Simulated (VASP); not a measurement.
# NaHF2 (R-3m) in VASP: notebook

Runs on NaHF2. Level: PBEsol+D3(BJ). Tasks: single point.

Everything below comes from runs of VASP 6.6.1. Logs are shortened: lines on timing, memory, paths and dates and some standing lists are left out, and cuts for length are marked.

## 1. The cell of the first run

It takes space group R-3m (No. 166, trigonal). The conventional cell has a = 3.348 Å, b = 3.348 Å, c = 14.694 Å, α = 90.00°, β = 90.00°, γ = 120.00°. Within 3.2 Å of Na (site symmetry -3m) lie 6 F at 2.29 Å and 6 H at 3.12 Å. H (site symmetry -3m) has 2 F at 1.22 Å within 1.6 Å. F (site symmetry 3m) has 1 H at 1.22 Å within 1.6 Å.

## 2. Single point, PBEsol+D3(BJ)

INCAR

```
PREC     = Accurate       # precision mode
ENCUT    = 520            # plane-wave cutoff, eV
EDIFF    = 1E-6           # SCF threshold, eV
ISMEAR   = 0              # smearing method
SIGMA    = 0.05           # smearing width, eV
LREAL    = F              # projectors in reciprocal space
LASPH    = T              # aspherical terms in the spheres
NELM     = 80             # most SCF steps
ALGO     = Normal         # electronic algorithm
ISIF     = 2              # what is computed and relaxed
LWAVE    = F              # write WAVECAR
LCHARG   = F              # write CHGCAR
GGA      = PS             # functional
IVDW     = 12             # dispersion correction
NBANDS   = 19             # bands
```

KPOINTS

```
Automatic mesh
0
Gamma
  9 9 9
```

POSCAR

```
NaHF2
1.0
    1.6739000000      0.9664266156      4.8981333333
   -1.6739000000      0.9664266156      4.8981333333
    0.0000000000     -1.9328532312      4.8981333333
Na H F
1 1 2
Direct
    0.0000000000      0.0000000000      0.0000000000
    0.5000000000      0.5000000000      0.5000000000
    0.4168825606      0.4168825606      0.4168825606
    0.5831174394      0.5831174394      0.5831174394
```

Potentials or basis: VASP PAW PBE potentials, release 64 (Na_pv, H, F).

Launch:

```bash
$ cat potpaw_PBE.64/Na_pv/POTCAR potpaw_PBE.64/H/POTCAR potpaw_PBE.64/F/POTCAR > POTCAR
$ mpirun -np 1 vasp_std > vasp.out
```

OUTCAR:

```text
PREC = Accurate
   ENCUT = 520
   EDIFF = 1E-6
   ISMEAR = 0
   LREAL = F
   LASPH = T
   NELM = 80
   ISIF = 2
   GGA = PS
   IVDW = 12
 IVDW          = 12

 ion  position               nearest neighbor table
   1  0.000  0.000  0.000-   4 2.29   4 2.29   3 2.29   3 2.29   4 2.29   3 2.29
   2  0.500  0.500  0.500-   3 1.22   4 1.22
   3  0.417  0.417  0.417-   2 1.22   1 2.29   1 2.29   1 2.29
   4  0.583  0.583  0.583-   2 1.22   1 2.29   1 2.29   1 2.29

  LATTYP: Found a trigonal (rhomboedric) cell.
 ALAT       =     5.2657033494
 COS(alpha) =     0.7978953822

  Lattice vectors:

 A1 = (   1.6739000000,   0.9664266156,   4.8981333333)
 A2 = (  -1.6739000000,   0.9664266156,   4.8981333333)
 A3 = (   0.0000000000,  -1.9328532312,   4.8981333333)

Analysis of symmetry for initial positions (statically):
=====================================================================
 Subroutine PRICEL returns:
 Original cell was already a primitive cell.

 Routine SETGRP: Setting up the symmetry group for a
 trigonal (rhombohedral) supercell.

 Subroutine GETGRP returns: Found 12 space group operations
 (whereof 12 operations were pure point group operations)
 out of a pool of 12 trial point group operations.

The static configuration has the point symmetry D_3d.

Analysis of symmetry for dynamics (positions and initial velocities):
=====================================================================
 Subroutine PRICEL returns:
 Original cell was already a primitive cell.

 Routine SETGRP: Setting up the symmetry group for a
 trigonal (rhombohedral) supercell.

 Subroutine GETGRP returns: Found 12 space group operations
 (whereof 12 operations were pure point group operations)
 out of a pool of 12 trial point group operations.

The dynamic configuration has the point symmetry D_3d.

 Subroutine INISYM returns: Found 12 space group operations
 (whereof 12 operations are pure point group operations),
 and found     1 'primitive' translations

----------------------------------------------------------------------------------------

                                     Primitive cell

  volume of cell :      47.5423

  direct lattice vectors                    reciprocal lattice vectors
     1.673900000  0.966426616  4.898133333     0.298703626  0.172456619  0.068053136
    -1.673900000  0.966426616  4.898133333    -0.298703626  0.172456619  0.068053136
     0.000000000 -1.932853231  4.898133333     0.000000000 -0.344913238  0.068053136

  length of vectors
     5.265703349  5.265703349  5.265703349     0.351562756  0.351562756  0.351562756

  position of ions in fractional coordinates (direct lattice)
     0.000000000  0.000000000  0.000000000
     0.500000000  0.500000000  0.500000000
     0.416882561  0.416882561  0.416882561
     0.583117439  0.583117439  0.583117439

  ion indices of the primitive-cell ions
   primitive index   ion index
                 1           1
                 2           2
                 3           3
                 4           4

----------------------------------------------------------------------------------------

 KPOINTS: Automatic mesh

Automatic generation of k-mesh.
 Grid dimensions read from file:
 generate k-points for:    9    9    9

 Generating k-lattice:

  Cartesian coordinates                     Fractional coordinates (reciprocal lattice)
     0.033189292  0.019161847  0.007561460     0.111111111  0.000000000 -0.000000000
    -0.033189292  0.019161847  0.007561460     0.000000000  0.111111111 -0.000000000
     0.000000000 -0.038323693  0.007561460    -0.000000000 -0.000000000  0.111111111

  Length of vectors
     0.039062528  0.039062528  0.039062528

  Shift w.r.t. Gamma in fractional coordinates (k-lattice)
     0.000000000  0.000000000  0.000000000

 Subroutine IBZKPT returns following result:
 ===========================================

 Found     85 irreducible k-points:

 Following reciprocal coordinates:
            Coordinates               Weight
  0.000000  0.000000  0.000000      1.000000
  0.111111  0.000000 -0.000000      6.000000
  0.222222  0.000000 -0.000000      6.000000
  0.333333  0.000000 -0.000000      6.000000
  0.444444  0.000000 -0.000000      6.000000
  0.111111  0.111111 -0.000000      6.000000
[... 16 lines left out ...]
 -0.333333  0.333333  0.000000      6.000000
  0.444444  0.444444 -0.000000      6.000000
 [... further k-points ...]
   k-points           NKPTS =     85   k-points in BZ     NKDIM =     85   number of bands    NBANDS=     19
   number of dos      NEDOS =    301   number of ions     NIONS =      4
   total plane-waves  NPLWV =  64000
   dimension x,y,z NGX =    40 NGY =   40 NGZ =   40
   dimension x,y,z NGXF=    80 NGYF=   80 NGZF=   80
   ions per type =               1   1   2
   NGX,Y,Z   is equivalent  to a cutoff of  12.63, 12.63, 12.63 a.u.
   NGXF,Y,Z  is equivalent  to a cutoff of  25.26, 25.26, 25.26 a.u.
 SYSTEM =  unknown system
   PREC   = accura    normal or accurate (medium, high low for compatibility)
   ISTART =      0    job   : 0-new  1-cont  2-samecut
   ICHARG =      2    charge: 1-file 2-atom 10-const
   ISPIN  =      1    spin polarized calculation?
   LNONCOLLINEAR =      F non collinear calculations
   LSORBIT =      F    spin-orbit coupling
   LASPH  =      T    aspherical Exc in radial PAW
   ENCUT  =  520.0 eV  38.22 Ry    6.18 a.u.   9.79  9.79  9.79*2*pi/ulx,y,z
   NELM   =     80;   NELMIN=  2; NELMDL= -5     # of ELM steps
   EDIFF  = 0.1E-05   stopping-criterion for ELM
   LREAL  =      F    real-space projection
[... 7 lines left out ...]
   TEBEG  =    0.0;   TEEND  =   0.0 temperature during run
   PSTRESS=    0.0 pullay stress
   NELECT =      22.0000    total number of electrons
   NUPDOWN=      -1.0000    fix difference up-down
   EMIN   =  10.00;   EMAX   =-10.00  energy-range for DOS
   EFERMI =   0.00;   METHOD = LEGACY
   ISMEAR =     0;   SIGMA  =   0.05  broadening in eV -4-tet -1-fermi 0-gaus
   EFERMI_NEDOS =   21; number of points for ismear=-14 and -15
   IALGO  =     38    algorithm
   IMIX   =      4    mixing-type and parameters
     AMIX     =   0.40;   BMIX     =  1.00
     AMIX_MAG =   1.60;   BMIX_MAG =  1.00
  volume/ion in A,a.u.               =      11.89        80.21
  Fermi-wavevector in a.u.,A,eV,Ry     =   1.266258  2.392881 21.815719  1.603410
  Thomas-Fermi vector in A             =   2.399468
   LORBIT       =      0    0 simple, 1 ext, 2 COOP (PROOUT), +10 PAW based schemes
   GGA     = PS    functional components
   LHFCALC =     F    Hartree Fock is set to
   AEXX    =    0.0000 exact exchange contribution
   IVDW    =    12    specifies the selected vdW correction
   LEPSILON=     F    determine dielectric tensor
   LRPA    =     F    only Hartree local field effects (RPA)
 non-spin polarized calculation
 Gauss-broadening in eV      SIGMA  =   0.05
  energy-cutoff  :      520.00
  volume of cell :       47.54
 maximum number of plane-waves:      1296
   NGX = 19   NGY = 19   NGZ = 19

 number of electron      21.9999995 magnetization

 Free energy of the ion-electron system (eV)
  ---------------------------------------------------
  ext. energy  EPLUGINS =         0.00000000
  ---------------------------------------------------
  free energy    TOTEN  =       -17.54212505 eV

  energy without entropy =      -17.54212505  energy(sigma->0) =      -17.54212505

 E-fermi :  -3.6412     XC(G=0):  -8.2843

 val. band max:       -3.9223814189   @ k =   0.4444   0.4444   0.4444
 cond. band min:       2.7803163036   @ k =   0.0000   0.0000   0.0000
 fundamental gap:      6.7026977224
 Fermi energy:        -3.6411773249

 k-point     1 :       0.0000    0.0000    0.0000
  band No.  band energies     occupation
      1     -23.9464      2.00000
      2     -23.3293      2.00000
      3     -22.2022      2.00000
      4     -22.2022      2.00000
      5     -21.9280      2.00000
      6      -8.5119      2.00000
[... 11 lines left out ...]
     18      17.9420      0.00000
     19      17.9420      0.00000

 k-point     2 :       0.1111    0.0000   -0.0000
  band No.  band energies     occupation
      1     -23.9512      2.00000
      2     -23.3008      2.00000
      3     -22.2050      2.00000
      4     -22.1909      2.00000
      5     -21.9531      2.00000
      6      -8.4641      2.00000
[... 11 lines left out ...]
     18      16.7127      0.00000
     19      17.5715      0.00000

 k-point     3 :       0.2222    0.0000   -0.0000
  band No.  band energies     occupation
      1     -23.9638      2.00000
      2     -23.2232      2.00000
      3     -22.2122      2.00000
      4     -22.1655      2.00000
      5     -22.0192      2.00000
      6      -8.3407      2.00000
[... 11 lines left out ...]
     18      16.0409      0.00000
     19      16.9950      0.00000

 k-point     4 :       0.3333    0.0000   -0.0000
  band No.  band energies     occupation
      1     -23.9773      2.00000
      2     -23.1216      2.00000
      3     -22.2203      2.00000
      4     -22.1677      2.00000
      5     -22.0767      2.00000
      6      -8.1956      2.00000
[... 11 lines left out ...]
     18      16.0444      0.00000
     19      16.1573      0.00000

 k-point     5 :       0.4444    0.0000   -0.0000
  band No.  band energies     occupation
      1     -23.9859      2.00000
      2     -23.0429      2.00000
      3     -22.2256      2.00000
      4     -22.2212      2.00000
      5     -22.0746      2.00000
      6      -8.0979      2.00000
[... 11 lines left out ...]
     18      15.8438      0.00000
     19      15.9909      0.00000
[... 334 lines left out ...]
      2     -23.3160      2.00000
      3     -22.2289      2.00000
      4     -22.1941      2.00000
      5     -21.9719      2.00000
      6      -8.0384      2.00000
[... 11 lines left out ...]
     18      15.6006      0.00000
     19      16.4177      0.00000

 k-point    22 :      -0.4444    0.3333   -0.0000
  band No.  band energies     occupation
      1     -23.8423      2.00000
      2     -23.2928      2.00000
      3     -22.2250      2.00000
      4     -22.1810      2.00000
      5     -22.0024      2.00000
      6      -7.9977      2.00000
[... 11 lines left out ...]
     18      15.4501      0.00000
     19      16.6279      0.00000

 k-point    23 :      -0.3333    0.3333    0.0000
  band No.  band energies     occupation
      1     -23.8771      2.00000
      2     -23.2301      2.00000
      3     -22.2183      2.00000
      4     -22.1563      2.00000
      5     -22.0576      2.00000
      6      -8.0088      2.00000
[... 11 lines left out ...]
     18      15.3019      0.00000
     19      16.6996      0.00000

 k-point    24 :       0.4444    0.4444   -0.0000
  band No.  band energies     occupation
      1     -23.7934      2.00000
      2     -23.3746      2.00000
      3     -22.2258      2.00000
      4     -22.2245      2.00000
      5     -21.9313      2.00000
      6      -8.0017      2.00000
[... 11 lines left out ...]
     18      16.0979      0.00000
     19      16.4329      0.00000

 [... further k-points ...]

------------------------ aborting loop because EDIFF is reached ----------------------------------------

 Edisp (eV)   -0.27985

 E8    (eV) :    -0.1670

  FORCE on cell =-STRESS in cart. coord.  units (eV):
  Direction    XX          YY          ZZ          XY          YZ          ZX
  --------------------------------------------------------------------------------------
  -------------------------------------------------------------------------------------
  Total       0.08329     0.08329    -4.60996     0.00000    -0.00000    -0.00000
  in kB       2.80696     2.80696  -155.35594     0.00000    -0.00000    -0.00000
  external pressure =      -49.91 kB  Pullay stress =        0.00 kB

 VOLUME and BASIS-vectors are now :
 -----------------------------------------------------------------------------
  energy-cutoff  :      520.00
  volume of cell :       47.54
      direct lattice vectors                 reciprocal lattice vectors
     1.673900000  0.966426616  4.898133333     0.298703626  0.172456619  0.068053136
    -1.673900000  0.966426616  4.898133333    -0.298703626  0.172456619  0.068053136
     0.000000000 -1.932853231  4.898133333     0.000000000 -0.344913238  0.068053136

 POSITION                                       TOTAL-FORCE (eV/Angst)
 -----------------------------------------------------------------------------------
      0.00000      0.00000      0.00000         0.000000      0.000000      0.000000
      0.00000      0.00000      7.34720        -0.000000     -0.000000      0.000000
      0.00000      0.00000      6.12584         0.000000      0.000000      1.518517
      0.00000      0.00000      8.56856         0.000000      0.000000     -1.518517
 -----------------------------------------------------------------------------------
    total drift:                               -0.000000     -0.000000     -0.000000

  FREE ENERGIE OF THE ION-ELECTRON SYSTEM (eV)
  ---------------------------------------------------
  free  energy   TOTEN  =       -17.8219755655 eV

  energy  without entropy=      -17.8219755655  energy(sigma->0) =      -17.82197557
```

It took 3 min on 1 thread of Oxide Virtual Turin-like, shared host; peak memory 0.24 GiB.

Results:

```
Free energy                : -17.8220 eV
Pressure                   : -5.0 GPa
Largest force              : 1.519 eV/Å
Band gap on the k mesh     : 6.70 eV (least direct gap 6.88 eV)
Dispersion energy per atom : -0.070 eV
```

Forces in eV/Å, atoms in the order of the input:
```
Na   0.000  0.000  0.000
H    0.000  0.000  0.000
F    0.000  0.000  1.519
F    0.000  0.000 -1.519
```

Stress tensor (GPa, compression positive):
```
  0.28   0.00   0.00
  0.00   0.28   0.00
  0.00   0.00 -15.54
```

Levels at points of the mesh, in eV from the valence-band top:
```
           k point  band 8  band 9  band 10  band 11  band 12  band 13  band 14  band 15
(0.00, 0.00, 0.00)   -0.32   -0.32    -0.18    -0.18     6.70    12.82    13.59    15.43
```

Caveat: the stress differs along the axes, from -16 to 0 GPa; the PAW data sets were made with another functional, which shifts forces and pressure a little.

[end of part 1 of 2]
